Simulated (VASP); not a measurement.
Write the native input for VASP 6.6.1 that does the following.

```
Task                   : single point
Functional             : PBE
Dispersion             : D3(BJ)
Potentials or basis    : VASP PAW PBE potentials, release 64 (W_sv, Se)
Cutoff                 : 400 eV
k mesh                 : 3 × 3 × 1
Occupations            : fermi-dirac, width 0.05 eV
Spin                   : no spin polarisation
Dipole correction      : no
Further INCAR settings : ALGO = Normal; EDIFF = 1e-06; NBANDS = 67; NELMDL = -8
```

The structure of W4Se9 lies in POSCAR:

```
W4Se9
1.0
    6.6400000000      0.0000000000      0.0000000000
   -3.3200000000      5.7504090000      0.0000000000
    0.0000000000      0.0000000000     16.1500000000
W Se
4 9
Direct
    0.0294786818      0.0206265972      0.1561799619
    0.0294489835      0.5073507429      0.1562464042
    0.5249555602      0.0118264827      0.1572424166
    0.5167103540      0.5075437915      0.1561929747
    0.3580099484      0.1789914114      0.2614560097
    0.3595067574      0.1774896542      0.0519963081
    0.3581418741      0.6776247959      0.2614477881
    0.3594600795      0.6805159021      0.0520544489
    0.8588235631      0.1786125612      0.2614753831
    0.8563051324      0.1774890630      0.0520299618
    0.8586066912      0.6786255337      0.2543574480
    0.8587225413      0.6785626102      0.0556215670
   -0.1438901668      0.6777475540      0.3936680281
```

These files were run (other wordings do the same):

INCAR

```
PREC = Accurate
ENCUT = 400
EDIFF = 1E-6
ISMEAR = -1
SIGMA = 0.05
LREAL = False
LASPH = True
NELM = 120
ALGO = Normal
ISIF = 2
LWAVE = False
LCHARG = False
GGA = PE
IVDW = 12
NBANDS = 67
GGA_COMPAT = False
NELMDL = -8
```

KPOINTS

```
Automatic mesh
0
Gamma
  3 3 1
```

Potentials or basis: VASP PAW PBE potentials, release 64 (W_sv, Se).

The run is started by

```sh
$ cat potpaw_PBE.64/W_sv/POTCAR potpaw_PBE.64/Se/POTCAR > POTCAR
$ mpirun -np 1 vasp_std > vasp.out
```

Results of the run:

| Property | Result |
| --- | --- |
| Largest force | 0.048 eV/Å |
| Band gap on the k mesh | 1.20 eV |
| Dispersion energy per atom | -0.337 eV |

Caveat: there is no dipole correction, which matters where the two faces differ; spin-orbit coupling is left out, which moves the levels of the heavy elements.

It took 5.8 min on 1 thread of Intel Xeon 8259CL, on a shared host, peak memory 0.6 GiB.
